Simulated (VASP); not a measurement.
Here is a VASP 6.6.1 calculation.

POSCAR

```
Te
1.0
    0.0000000000      3.5723885672      3.5723885672
    3.5723885672      0.0000000000      3.5723885672
    3.5723885672      3.5723885672      0.0000000000
Te
2
Direct
    0.1250000000      0.1250000000      0.1250000000
    0.8750000000      0.8750000000      0.8750000000
```

The input INCAR.step1:

```
  ALGO = Normal
  EDIFF = 1E-4
  ENCUT = 520
  GGA = PE
  ISMEAR = -1
  LASPH = T
  LCHARG = F
  LREAL = F
  LWAVE = T
  NBANDS = 13
  NELM = 80
  PREC = Accurate
  SIGMA = 0.1
```

Contents of INCAR.step2:

```
  ALGO = Normal
  EDIFF = 1E-6
  ENCUT = 520
  ISIF = 2
  ISMEAR = -1
  ISTART = 1
  LASPH = T
  LCHARG = T
  LELF = T
  LMIXTAU = T
  LREAL = F
  LVHAR = T
  LWAVE = F
  METAGGA = R2SCAN
  NBANDS = 13
  NELM = 80
  PREC = Accurate
  SIGMA = 0.1
```

The input KPOINTS:

```
k-points
0
Gamma
  8 8 8
```

Potentials or basis: VASP PAW PBE potentials, release 64 (Te).

The run is started by

```bash
$ cat potpaw_PBE.64/Te/POTCAR > POTCAR
$ cp INCAR.step1 INCAR
$ mpirun -np 1 vasp_std > vasp.out
$ cp INCAR.step2 INCAR
$ mpirun -np 1 vasp_std > vasp.out
```

Question: Predict the pressure.

Answer: 0.0 GPa.

Question: What does it give for the band gap on the k mesh?

Answer: Zero (bands 6 and 7 overlap by 0.99 eV).

Caveat: the PAW data sets were made with another functional, which shifts forces and pressure a little; spin-orbit coupling is left out, which moves the levels of the heavy elements.

Run time: the r2SCAN single point behind this (2 atoms in its input) took 1.8 min of wall time on one MPI rank of Intel Xeon Platinum 8259CL (Skylake/Cascade Lake). The host was shared, so the time is rough.
